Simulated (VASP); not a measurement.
Here is a VASP 6.6.1 calculation.

POSCAR

```
Li2S
1.0
    0.0000000000      2.8540000000      2.8540000000
    2.8540000000      0.0000000000      2.8540000000
    2.8540000000      2.8540000000      0.0000000000
Li S
2 1
Direct
    0.2601147559      0.2601147559      0.2601147559
    0.7601147559      0.7601147559      0.7601147559
    0.0000000000      0.0000000000      0.0000000000
```

File INCAR.step1:

```
PREC = Accurate
ENCUT = 830
ISMEAR = 0
SIGMA = 0.05
LREAL = False
LASPH = True
NELM = 120
NBANDS = 13
GGA = PE
ALGO = Normal
EDIFF = 1E-5
LWAVE = True
LCHARG = False
GGA_COMPAT = False
```

INCAR.step2

```
PREC = Accurate
ENCUT = 830
EDIFF = 1E-6
ISMEAR = 0
SIGMA = 0.05
LREAL = False
LASPH = True
NELM = 120
ALGO = Normal
ISIF = 2
LWAVE = False
LCHARG = True
METAGGA = R2SCAN
LMIXTAU = True
LELF = True
LVHAR = True
NBANDS = 13
ISTART = 1
GGA_COMPAT = False
```

File KPOINTS:

```
regular mesh
0
Gamma
  8 8 8
```

Potentials or basis: VASP PAW PBE potentials, release 64 (Li_sv, S).

The run is started by

```sh
$ cat potpaw_PBE.64/Li_sv/POTCAR potpaw_PBE.64/S/POTCAR > POTCAR
$ cp INCAR.step1 INCAR
$ mpirun -np 1 vasp_std > vasp.out
$ cp INCAR.step2 INCAR
$ mpirun -np 1 vasp_std > vasp.out
```

Problem. What does it give for the band gap on the k mesh?

Solution. 3.86 eV (least direct gap 4.99 eV).

Problem. Predict the largest force.

Solution. 0.408 eV/Å.

Problem. Estimate the pressure.

Solution. -0.3 GPa.

Stress tensor (GPa, compression positive):
```
-0.32  0.16  0.16
 0.16 -0.32  0.16
 0.16  0.16 -0.32
```

Caveat: the cell differs from its parent crystal (all Li atoms moved -0.100 Å, as atom 1 towards its neighbour atom 3 (S) at 2.472 Å); the PAW data sets were made with another functional, which shifts forces and pressure a little. A k mesh can miss the band edges.

The r2SCAN single point behind this (3 atoms in its input) needed 2.5 min of wall time on one MPI rank of Intel Xeon 6975P-C (Granite Rapids). The host was shared, so the time is rough.
